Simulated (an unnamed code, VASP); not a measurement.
Zr in VASP and in the unnamed code

```
Zr
1.0
     3.23200    0.00000    0.00000
    -1.61600    2.79899    0.00000
     0.00000    0.00000    5.14700
Zr
2
Direct
  0.33333 0.66667 0.25000
  0.66667 0.33333 0.75000
```

Alike in both runs: task relaxation of cell and atoms; functional LDA; k mesh 11 × 11 × 6; occupations fermi-dirac, width 0.1 eV; no spin polarisation.

|  | VASP | unnamed code |
| --- | --- | --- |
| version | VASP 6.6.1 | unnamed code |
| potentials or method | VASP PAW LDA potentials, release 64 (Zr_sv), cutoff 600 eV | plane waves (420 eV) with PAW, scalar-relativistic |
| valence electrons in the cell | 24 | 24 |

VASP gave:

* relaxed volume (Å³/atom): 21.80
* relaxed cell length with the largest relative difference (Å): 5.091

Problem. Estimate the unnamed code's values.

Solution. Relaxed volume (Å³/atom): 21.78; relaxed cell length with the largest relative difference (Å): 5.089.

LDA's correlation is that of Perdew and Zunger in VASP and of Perdew and Wang (1992) in the unnamed code.
